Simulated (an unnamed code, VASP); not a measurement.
**Cu12H in VASP and in the unnamed code**

Contents of INCAR:

```
PREC     = Accurate       # precision mode
ENCUT    = 520            # plane-wave cutoff, eV
EDIFF    = 1E-6           # SCF threshold, eV
ISMEAR   = 0              # smearing method
SIGMA    = 0.1            # smearing width, eV
LREAL    = False          # projectors in reciprocal space
LASPH    = True           # aspherical terms in the spheres
NELM     = 60             # most SCF steps
ALGO     = Normal         # electronic algorithm
ISIF     = 2              # what is computed and relaxed
LWAVE    = False          # write WAVECAR
LCHARG   = False          # write CHGCAR
LDIPOL   = True         
IDIPOL   = 3            
DIPOL    = 0.5 0.5 0.298
GGA      = PE             # functional
IVDW     = 12             # dispersion correction
NBANDS   = 78             # bands
```

Contents of KPOINTS:

```
regular mesh
0
Gamma
  5 5 1
```

File POSCAR:

```
Cu12H
1.0
    5.0378287988      0.0000000000      0.0000000000
    0.0000000000      5.0378287988      0.0000000000
    0.0000000000      0.0000000000     20.6622829064
Cu H
12 1
Direct
    0.2500000000      0.2500000000      0.1935894508
    0.2500000000      0.7500000000      0.1935894508
    0.7500000000      0.2500000000      0.1935894508
    0.7500000000      0.7500000000      0.1935894508
    0.0000000000      0.0000000000      0.2797919997
    0.0000000000      0.5000000000      0.2797919997
    0.5000000000      0.0000000000      0.2797919997
    0.5000000000      0.5000000000      0.2797919997
    0.2500000000      0.2500000000      0.3659945486
    0.2500000000      0.7500000000      0.3659945486
    0.7500000000      0.2500000000      0.3659945486
    0.7500000000      0.7500000000      0.3659945486
    0.4166666667      0.5000000000      0.5160263730
```

Input for the unnamed code:

```yaml
crystal:
  lattice:
    - [5.0378287988, 0.0, 0.0]
    - [0.0, 5.0378287988, 0.0]
    - [0.0, 0.0, 20.6622829064]
  atoms:
    - { symbol: Cu, position: [0.25, 0.25, 0.1935894508] }
    - { symbol: Cu, position: [0.25, 0.75, 0.1935894508] }
    - { symbol: Cu, position: [0.75, 0.25, 0.1935894508] }
    - { symbol: Cu, position: [0.75, 0.75, 0.1935894508] }
    - { symbol: Cu, position: [0.0, 0.0, 0.2797919997] }
    - { symbol: Cu, position: [0.0, 0.5, 0.2797919997] }
    - { symbol: Cu, position: [0.5, 0.0, 0.2797919997] }
    - { symbol: Cu, position: [0.5, 0.5, 0.2797919997] }
    - { symbol: Cu, position: [0.25, 0.25, 0.3659945486] }
    - { symbol: Cu, position: [0.25, 0.75, 0.3659945486] }
    - { symbol: Cu, position: [0.75, 0.25, 0.3659945486] }
    - { symbol: Cu, position: [0.75, 0.75, 0.3659945486] }
    - { symbol: H, position: [0.4166666667, 0.5, 0.516026373] }
basis:
  ecutwfc: 420
kpoints:
  mp_grid: { grid: [5, 5, 1] }
hamiltonian:
  xc: pbe
  pseudopotentials: { kind: paw, paw: { folder: soft_1 } }
  dispersion: d3bj
scf:
  occupations: { method: gaussian, width: 0.1 }
output:
  forces: true
  eigenvalues: true
efield:
  axis: 3
  dipole_correction: true
  ramp_width: 0.04
```

Alike in both runs: task single point; functional PBE; dispersion D3(BJ); k mesh 5 × 5 × 1; occupations gaussian, width 0.1 eV; no spin polarisation.

|  | VASP | unnamed code |
| --- | --- | --- |
| version | VASP 6.6.1 | unnamed code |
| potentials or method | VASP PAW PBE potentials, release 64 (Cu, H) | scalar-relativistic, plane waves, PAW |
| plane-wave cutoff (eV) | 520 | 420 |
| valence electrons in the cell | 133 | 229 |

VASP gave:

| Item | Value |
| --- | --- |
| gap on the k mesh at the Fermi level (eV) | none |
| rms of the force components (eV/Å) | 0.159 |

Q: Estimate the unnamed code's values.

A: gap on the k mesh at the Fermi level (eV): none; rms of the force components (eV/Å): 0.154.

Atom by atom the forces differ by 0.015 eV/Å (rms over components). A gap of «none» marks a metal or a gap that the smearing closes. VASP's potentials hold 133 valence electrons a cell and the unnamed code's 229, so a difference there can come from the potentials and not from the codes.

Time and hardware:

- unnamed code: 38 s of wall time on 4 threads of an Arm Neoverse V1, started by `dft run input.yaml --threads 4 --pin off --max-ram 12288MiB --backend cpu --events-out ev --progress --plain --runs-dir out`.

Each time is that of a single run on a host shared with other jobs, which can slow it. A run may also have computed things that aren't shown. The unnamed code was a development build. These times show the scale of the cost.
